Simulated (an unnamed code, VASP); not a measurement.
## BaNaAlS3 in VASP and in the unnamed code

```xyz
48
Lattice="19.5950 0.0000 0.0000 0.0000 8.8375 0.0000 0.0000 0.0000 6.8748" Properties=species:S:1:pos:R:3 pbc="T T T"
Na    9.7975    0.0000    0.0000
Na    0.0000    0.0000    3.4374
Na    0.0000    4.4188    3.4374
Na    9.7975    4.4188    0.0000
Na    7.6442    6.6281    5.0310
Na    2.1533    2.2094    1.5936
Na   17.4417    6.6281    5.2812
Na   11.9508    2.2094    1.8438
Ba    6.5021    0.0866    1.9060
Ba    3.2954    8.7509    5.3434
Ba   16.2996    4.3321    1.5314
Ba   13.0929    4.5054    4.9688
Ba   13.0929    8.7509    4.9688
Ba   16.2996    0.0866    1.5314
Ba    3.2954    4.5054    5.3434
Ba    6.5021    4.3321    1.9060
Al    3.6562    6.6281    1.7874
Al    6.1413    2.2094    5.2248
Al   13.4537    6.6281    1.6500
Al   15.9388    2.2094    5.0874
Al    8.9892    2.2094    4.2191
Al    0.8083    6.6281    0.7817
Al   18.7867    2.2094    6.0931
Al   10.6058    6.6281    2.6557
S     7.6275    0.5133    5.0502
S     2.1700    8.3242    1.6128
S    17.4250    3.9055    5.2620
S    11.9675    4.9320    1.8246
S    11.9675    8.3242    1.8246
S    17.4250    0.5133    5.2620
S     2.1700    4.9320    1.6128
S     7.6275    3.9055    5.0502
S     4.9003    6.6281    3.5979
S     4.8972    2.2094    0.1605
S    14.6978    6.6281    6.7143
S    14.6947    2.2094    3.2769
S     8.9169    2.2094    1.9960
S     0.8806    6.6281    5.4334
S    18.7144    2.2094    1.4414
S    10.6781    6.6281    4.8788
S     5.0726    6.6281    0.0921
S     4.7249    2.2094    3.5295
S    14.8701    6.6281    3.3453
S    14.5224    2.2094    6.7827
S     8.6610    6.6281    1.6128
S     1.1365    2.2094    5.0502
S    18.4585    6.6281    1.8246
S    10.9340    2.2094    5.2620
```

Alike in both runs: task electric field gradients; functional PBE; k mesh 2 × 3 × 4; occupations fermi-dirac, width 0.02 eV; no spin polarisation.

```csv
,VASP,unnamed code
version,VASP 6.6.1,unnamed code
potentials or method,"VASP PAW PBE potentials, release 64 (Na_pv, Ba_sv, Al, S)","plane-wave PAW, scalar-relativistic"
plane-wave cutoff (eV),520,420
valence electrons in the cell,304,320
```

|  | VASP | unnamed code | unnamed code less VASP |
| --- | --- | --- | --- |
| gap on the k mesh at the Fermi level (eV) | 2.70 | 2.74 | +0.038 |
| pressure (GPa) | 1.6 | 1.3 | -0.22 |
| traceless stress, the component that is largest in VASP (GPa) | 0.02 | -0.08 | -0.093 |
| rms of the force components (eV/Å) | 0.089 | 0.097 | +0.0079 |
| size of Vzz on the site where it differs most (V/Å²) | 49.1 | 52.1 | +2.97 |

Atom by atom the forces differ by 0.018 eV/Å (rms over components). VASP's potentials hold 304 valence electrons a cell and the unnamed code's 320, so a difference there can come from the potentials and not from the codes.

Spin-orbit coupling is off throughout.

Time and hardware:

|  | VASP | unnamed code |
| --- | --- | --- |
| wall time | not given | 6.4 min |
| run on | 1 MPI rank | 1 thread |
| processor | AMD EPYC 7R13 (Zen 3) | Arm Neoverse V2 |
| GPUs | 1 NVIDIA H100 GPU | none |
| launch command | `mpirun -np 1 vasp_std > vasp.out` | `dft run input.yaml --threads 1 --pin off --max-ram 3072MiB --backend cpu --events-out ev --progress --plain --runs-dir out` |

Each run was timed once on a shared host, so it is rough. A run may also have computed things that aren't shown. The unnamed code was a development build.
